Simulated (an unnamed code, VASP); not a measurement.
# One calculation of Sr, two programs

```xyz
2
Lattice="4.1945 0.0000 0.0000 -2.0973 3.6326 0.0000 0.2064 0.0000 6.8785" Properties=species:S:1:pos:R:3 pbc="T T T"
Sr    0.0516    2.4217    1.7196
Sr    2.2520    1.2109    5.1589
```

Change from the starting cell: shear of c along a, cell held, atoms relaxed: +3.0 %.

Alike in both runs: functional PBEsol; k mesh 12 × 12 × 8; occupations gaussian, width 0.1 eV; no spin polarisation.

The unnamed code relaxed the structure, and its values are those at the end. VASP's run is a single point on that final structure, the one shown.

```csv
,VASP,unnamed code
version,VASP 6.6.1,unnamed code
potentials or method,"VASP PAW PBE potentials, release 64 (Sr_sv)","scalar-relativistic, plane waves, PAW"
plane-wave cutoff (eV),520,420
valence electrons in the cell,20,20
```

|  | VASP | unnamed code | unnamed code less VASP |
| --- | --- | --- | --- |
| gap on the k mesh at the Fermi level (eV) | none | none | - |
| pressure (GPa) | 0.0 | 0.0 | -0.01 |

VASP's potentials were made for PBE, not for PBEsol. A gap of «none» marks a metal or a gap that the smearing closes. The functional is the same, so the differences come from potentials, cutoffs and numerics. The unnamed code's warnings: stress scf threshold loose.

Time and hardware:

- unnamed code: 48 s of wall time on 1 thread of an Arm Neoverse V1, started by `dft run input.yaml --threads 1 --pin off --max-ram 2560MiB --backend cpu --events-out ev --progress --plain --runs-dir out`.

Each run was timed once on a host shared with other jobs, which can slow it. The unnamed code's time covers its whole relaxation, of 2 steps. The unnamed code was a development build. These times show the scale of the cost.
